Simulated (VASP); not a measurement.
# Zn4O (P3m1) in VASP: relaxation of shape and atoms at fixed volume with PBE

Aim: the relaxation of shape and atoms at fixed volume of Zn4O with PBE.

Everything below comes from runs of VASP 6.6.1. Logs are shortened: lines on timing, memory, paths and dates and some standing lists are left out, and cuts for length are marked.

### 1 The cell of the first run

It takes space group P3m1 (No. 156, trigonal). The conventional cell has a = 2.970 Å, b = 2.970 Å, c = 8.900 Å, α = 90.00°, β = 90.00°, γ = 120.00°. Within 2.6 Å of Zn (site symmetry 3m) lie 1 O at 1.89 Å and 3 Zn at 2.59 Å. Zn (site symmetry 3m) has 3 O at 1.97 Å and 3 Zn at 2.70 Å within 2.8 Å. Within 3.6 Å of Zn (site symmetry 3m) lie 12 Zn at 2.65 to 2.97 Å and 3 O at 3.50 Å. Within 3.4 Å of Zn (site symmetry 3m) lie 12 Zn at 2.59 to 2.97 Å. Within 2.5 Å of O (site symmetry 3m) lie 4 Zn at 1.89 to 1.97 Å.

### 2 Relaxation of shape and atoms at fixed volume, PBE (13.59 Å³/atom)

The input, INCAR:

```
SYSTEM = Zn4O
  ALGO = Normal
  EDIFF = 1E-7
  EDIFFG = -0.01
  ENCUT = 600
  GGA = PE
  GGA_COMPAT = .FALSE.
  IBRION = 2
  ISIF = 4
  ISMEAR = 0
  LASPH = .TRUE.
  LCHARG = .FALSE.
  LREAL = .FALSE.
  LWAVE = .FALSE.
  NELM = 120
  NELMIN = 4
  NSW = 50
  PREC = Accurate
  SIGMA = 0.1
```

The input, KPOINTS:

```
k-points
0
G
  12 12 4
  0 0 0
```

The input, POSCAR:

```
Zn4O
1.0
    2.9696256895      0.0000000000      0.0000000000
   -1.4848128448      2.5717712868      0.0000000000
    0.0000000000      0.0000000000      8.9004744091
Zn O
4 1
Direct
    0.6666666667      0.3333333333      0.0192603610
    0.0000000000      0.0000000000      0.6980528344
    0.3333333333      0.6666666667      0.4634447466
    0.0000000000      0.0000000000      0.2370578611
    0.6666666667      0.3333333333      0.8067028569
```

Potentials or basis: VASP PAW PBE potentials, release 64 (Zn, O).

Run with:

```bash
cat potpaw_PBE.64/Zn/POTCAR potpaw_PBE.64/O/POTCAR > POTCAR
mpirun -np 1 vasp_std > vasp.out
```

OUTCAR:

```text
SYSTEM = Zn4O
   EDIFF = 1E-7
   EDIFFG = -0.01
   ENCUT = 600
   GGA = PE
   IBRION = 2
   ISIF = 4
   ISMEAR = 0
   LASPH = .TRUE.
   LREAL = .FALSE.
   NELM = 120
   NELMIN = 4
   NSW = 50
   PREC = Accurate

 ion  position               nearest neighbor table
   1  0.667  0.333  0.019-   5 1.89   4 2.59   4 2.59   4 2.59
   2  0.000  0.000  0.698-   5 1.97   5 1.97   5 1.97   3 2.70   3 2.70   3 2.70
   3  0.333  0.667  0.463-   4 2.65   4 2.65   4 2.65   2 2.70   2 2.70   2 2.70
   4  0.000  0.000  0.237-   1 2.59   1 2.59   1 2.59   3 2.65   3 2.65   3 2.65
   5  0.667  0.333  0.807-   1 1.89   2 1.97   2 1.97   2 1.97

  LATTYP: Found a hexagonal cell.
 ALAT       =     2.9696256895
 C/A-ratio  =     2.9971704651

  Lattice vectors:

 A1 = (   2.9696256895,   0.0000000000,   0.0000000000)
 A2 = (  -1.4848128448,   2.5717712868,   0.0000000000)
 A3 = (   0.0000000000,   0.0000000000,   8.9004744091)

Analysis of symmetry for initial positions (statically):
=====================================================================
 Subroutine PRICEL returns:
 Original cell was already a primitive cell.

 Routine SETGRP: Setting up the symmetry group for a
 hexagonal supercell.

 Subroutine GETGRP returns: Found  6 space group operations
 (whereof  6 operations were pure point group operations)
 out of a pool of 24 trial point group operations.

The static configuration has the point symmetry C_3v.

Analysis of symmetry for dynamics (positions and initial velocities):
=====================================================================
 Subroutine PRICEL returns:
 Original cell was already a primitive cell.

 Routine SETGRP: Setting up the symmetry group for a
 hexagonal supercell.

 Subroutine GETGRP returns: Found  6 space group operations
 (whereof  6 operations were pure point group operations)
 out of a pool of 24 trial point group operations.

The dynamic configuration has the point symmetry C_3v.

 Subroutine INISYM returns: Found  6 space group operations
 (whereof  6 operations are pure point group operations),
 and found     1 'primitive' translations

----------------------------------------------------------------------------------------

                                     Primitive cell

  volume of cell :      67.9747

[... 99 lines left out ...]
   NFREE  =      1    steps in history (QN), initial steepest desc. (CG)
   ISIF   =      4    stress and relaxation
   ISYM   =      2    0-nonsym 1-usesym 2-fastsym
   POTIM  = 0.5000    time-step for ionic-motion
   TEBEG  =    0.0;   TEEND  =   0.0 temperature during run
   PSTRESS=    0.0 pullay stress
   NELECT =      54.0000    total number of electrons
   NUPDOWN=      -1.0000    fix difference up-down
   EMIN   =  10.00;   EMAX   =-10.00  energy-range for DOS
   EFERMI =   0.00;   METHOD = LEGACY
   ISMEAR =     0;   SIGMA  =   0.10  broadening in eV -4-tet -1-fermi 0-gaus
   EFERMI_NEDOS =   21; number of points for ismear=-14 and -15
   IALGO  =     38    algorithm
   IMIX   =      4    mixing-type and parameters
     AMIX     =   0.40;   BMIX     =  1.00
     AMIX_MAG =   1.60;   BMIX_MAG =  1.00
  volume/ion in A,a.u.               =      13.59        91.74
  Fermi-wavevector in a.u.,A,eV,Ry     =   1.516202  2.865206 31.277998  2.298868
  Thomas-Fermi vector in A             =   2.625623
   LORBIT       =      0    0 simple, 1 ext, 2 COOP (PROOUT), +10 PAW based schemes
   GGA     = PE    functional components
   LHFCALC =     F    Hartree Fock is set to
   AEXX    =    0.0000 exact exchange contribution
   IVDW    =     0    specifies the selected vdW correction
   LEPSILON=     F    determine dielectric tensor
   LRPA    =     F    only Hartree local field effects (RPA)
 conjugate gradient relaxation of ions
 non-spin polarized calculation
 Gauss-broadening in eV      SIGMA  =   0.10
  energy-cutoff  :      600.00
  volume of cell :       67.97
 maximum number of plane-waves:      2296
   NGX = 11   NGY = 11   NGZ = 35

--------------------------------------- Ionic step        1  -------------------------------------------

 number of electron      53.9999954 magnetization

 Free energy of the ion-electron system (eV)
  ---------------------------------------------------
  ext. energy  EPLUGINS =         0.00000000
  ---------------------------------------------------
  free energy    TOTEN  =       -11.46697294 eV

  energy without entropy =      -11.46220759  energy(sigma->0) =      -11.46459027

------------------------ aborting loop because EDIFF is reached ----------------------------------------

  FORCE on cell =-STRESS in cart. coord.  units (eV):
  Direction    XX          YY          ZZ          XY          YZ          ZX
  --------------------------------------------------------------------------------------
  -------------------------------------------------------------------------------------
  Total        2.2762746      2.2762746      3.0203443     -0.0000000     -0.0000000     -0.0000000
  in kB       53.6522608     53.6522608     71.1901370     -0.0000000     -0.0000000     -0.0000000
  external PRESSURE =      59.4982195 kB  Pullay stress =       0.0000000 kB
[... 221 lines left out ...]
--------------------------------------- Ionic step        7  -------------------------------------------

 number of electron      53.9999968 magnetization

 Free energy of the ion-electron system (eV)
  ---------------------------------------------------
  ext. energy  EPLUGINS =         0.00000000
  ---------------------------------------------------
  free energy    TOTEN  =       -11.47392706 eV

  energy without entropy =      -11.46923268  energy(sigma->0) =      -11.47157987

 E-fermi :   3.0279     XC(G=0): -11.4928

 val. band max:        3.0081113090   @ k =  -0.0833   0.5000   0.2500
 cond. band min:       3.0446310802   @ k =   0.4167   0.1667   0.5000
 fundamental gap:      0.0365197712
 Fermi energy:         3.0279391527

 k-point     1 :       0.0000    0.0000    0.0000
  band No.  band energies     occupation
      1     -16.3529      2.00000
      2      -6.6448      2.00000
      3      -5.9488      2.00000
      4      -5.1482      2.00000
      5      -4.9759      2.00000
      6      -4.7488      2.00000
[... 829 lines left out ...]
     31      11.7992      0.00000
     32      11.9025      0.00000

 [... further k-points ...]

------------------------ aborting loop because EDIFF is reached ----------------------------------------

  FORCE on cell =-STRESS in cart. coord.  units (eV):
  Direction    XX          YY          ZZ          XY          YZ          ZX
  --------------------------------------------------------------------------------------
  -------------------------------------------------------------------------------------
  Total        2.1717697      2.1717697      2.1620132     -0.0000000     -0.0000000      0.0000000
  in kB       51.1890578     51.1890578     50.9590962     -0.0000000     -0.0000000      0.0000000
  external PRESSURE =      51.1124040 kB  Pullay stress =       0.0000000 kB
[... 20 lines left out ...]
  FREE ENERGIE OF THE ION-ELECTRON SYSTEM (eV)
  ---------------------------------------------------
  free  energy   TOTEN  =       -11.4739270589 eV

  energy  without entropy=      -11.4692326773  energy(sigma->0) =      -11.47157987

 reached required accuracy - stopping structural energy minimisation
```

OSZICAR:

```text
N       E                     dE             d eps       ncg     rms          rms(c)
DAV:   1     0.415484379079E+03    0.41548E+03   -0.29518E+04  4416   0.290E+03
[... 65 lines left out ...]
       N       E                     dE             d eps       ncg     rms          rms(c)
DAV:   1    -0.114739605062E+02   -0.49629E-04   -0.13199E-02  4448   0.746E-01    0.501E-02
DAV:   2    -0.114739444688E+02    0.16037E-04   -0.18554E-04  5272   0.213E-01    0.293E-02
DAV:   3    -0.114739279308E+02    0.16538E-04   -0.22875E-05  5360   0.149E-01    0.101E-02
DAV:   4    -0.114739269172E+02    0.10136E-05   -0.84079E-06  6344   0.788E-02    0.212E-03
DAV:   5    -0.114739270853E+02   -0.16810E-06   -0.23366E-06  4472   0.154E-02    0.155E-03
DAV:   6    -0.114739270589E+02    0.26334E-07   -0.76491E-08  2336   0.541E-03
   7 F= -.11473927E+02 E0= -.11471580E+02  d E =-.851235E-04
```

CONTCAR:

```text
Zn4O
   1.00000000000000
     2.9603822110449736   -0.0000000000052100   -0.0000000000000000
    -1.4801911055768433    2.5637661996344994   -0.0000000000000000
     0.0000000000000000   -0.0000000000000000    8.9561427514686827
  Zn              O
     4     1
Direct
     0.6666666667000030    0.3333333332999970    0.0200694433258922
     0.0000000000000000    0.0000000000000000    0.6956754268269177
     0.3333333332999970    0.6666666667000030    0.4633749227868382
     0.0000000000000000    0.0000000000000000    0.2378393359854904
     0.6666666667000030    0.3333333332999970    0.8075595310748627

  0.00000000E+00  0.00000000E+00  0.00000000E+00
  0.00000000E+00  0.00000000E+00  0.00000000E+00
  0.00000000E+00  0.00000000E+00  0.00000000E+00
  0.00000000E+00  0.00000000E+00  0.00000000E+00
  0.00000000E+00  0.00000000E+00  0.00000000E+00
```

Wall time 13 min (1 thread of Oxide Virtual Turin-like, shared host); peak memory 0.26 GiB.

Results:

| Quantity | Value |
| --- | --- |
| Free energy | -11.4739 eV |
| Energy gained by relaxing | 1.4 meV/atom |
| Ionic steps | 7 |
| Pressure after relaxing | 5.1 GPa |
| Largest force after relaxing | 0.004 eV/Å |
| Band gap on the k mesh | zero (bands 27 and 28 overlap by 1.02 eV) |

Forces on the atoms (eV/Å):
```
Zn   0.000  0.000  0.000
Zn   0.000  0.000 -0.004
Zn   0.000  0.000  0.004
Zn   0.000  0.000  0.003
O    0.000  0.000 -0.003
```

Step by step:
```csv
step,energy change (eV),largest force (eV/Å),pressure (GPa),volume (Å³)
1,0.0000,0.3241,5.95,67.97
2,-0.0062,0.1015,5.28,67.97
3,-0.0063,0.1044,5.22,67.97
4,-0.0069,0.0354,5.12,67.97
5,-0.0069,0.0305,5.12,67.97
6,-0.0069,0.0149,5.12,67.97
7,-0.0070,0.0039,5.11,67.97
```

Final structure:
```
Zn O
1.0
     2.96038    0.00000    0.00000
    -1.48019    2.56377    0.00000
     0.00000    0.00000    8.95614
Zn O
4 1
Direct
  0.66667 0.33333 0.02007
  0.00000 0.00000 0.69568
  0.33333 0.66667 0.46337
  0.00000 0.00000 0.23784
  0.66667 0.33333 0.80756
```

The gap in the log of VASP goes by the Fermi energy; the results here count the filled bands.